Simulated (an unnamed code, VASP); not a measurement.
V: VASP beside the unnamed code

```
CELL_PARAMETERS angstrom
-4.49512 4.49512 4.49512
4.49512 -4.49512 4.49512
4.49512 4.49512 -4.49512
ATOMIC_POSITIONS crystal
V 0.00000 0.00000 0.00000
V 0.00000 0.00000 0.33333
V 0.00000 0.00000 0.66667
V 0.00000 0.33333 0.00000
V 0.00000 0.33333 0.33333
V 0.00000 0.33333 0.66667
V 0.00000 0.66667 0.00000
V 0.00000 0.66667 0.33333
V 0.00000 0.66667 0.66667
V 0.33333 0.00000 0.00000
V 0.33333 0.00000 0.33333
V 0.33333 0.00000 0.66667
V 0.33333 0.33333 0.00000
V 0.33333 0.33333 0.33333
V 0.33333 0.33333 0.66667
V 0.33333 0.66667 0.00000
V 0.33333 0.66667 0.33333
V 0.33333 0.66667 0.66667
V 0.66667 0.00000 0.00000
V 0.66667 0.00000 0.33333
V 0.66667 0.00000 0.66667
V 0.66667 0.33333 0.00000
V 0.66667 0.33333 0.33333
V 0.66667 0.33333 0.66667
V 0.66667 0.66667 0.00000
V 0.66667 0.66667 0.33333
V 0.66667 0.66667 0.66667
```

Alike in both runs: task single point; functional PBE; k mesh 6 × 6 × 6; occupations methfessel-paxton of order 1, width 0.1 eV; no spin polarisation.

```csv
,VASP,unnamed code
version,VASP 6.6.1,unnamed code
potentials or method,"VASP PAW PBE potentials, release 64 (V_sv)","scalar-relativistic, plane waves, PAW"
plane-wave cutoff (eV),520,420
valence electrons in the cell,351,351
```

VASP gave:

```
gap on the k mesh at the Fermi level (eV) : none
pressure (GPa)                            : 0.1
```

**Question.** Estimate the unnamed code's values.

**Answer.** gap on the k mesh at the Fermi level (eV): none; pressure (GPa): -0.1.

A gap of «none» marks a metal or a gap that the smearing closes.

Time and hardware:

|  | VASP | unnamed code |
| --- | --- | --- |
| wall time | not given | 17 s |
| run on | 4 cores (one MPI rank each) | 4 threads |
| processor | virtual AMD Turin | Intel Xeon Platinum 8259CL (Skylake/Cascade Lake) |
| launch command | `mpirun -np 4 vasp_std > vasp.out` | `dft run input.yaml --threads 4 --pin off --max-ram 12288MiB --backend cpu --events-out ev --progress --plain --runs-dir out` |

Each run was timed once on a shared host, so it is rough. A run may also have computed things that aren't shown. The unnamed code was a development build. These times show the scale of the cost.
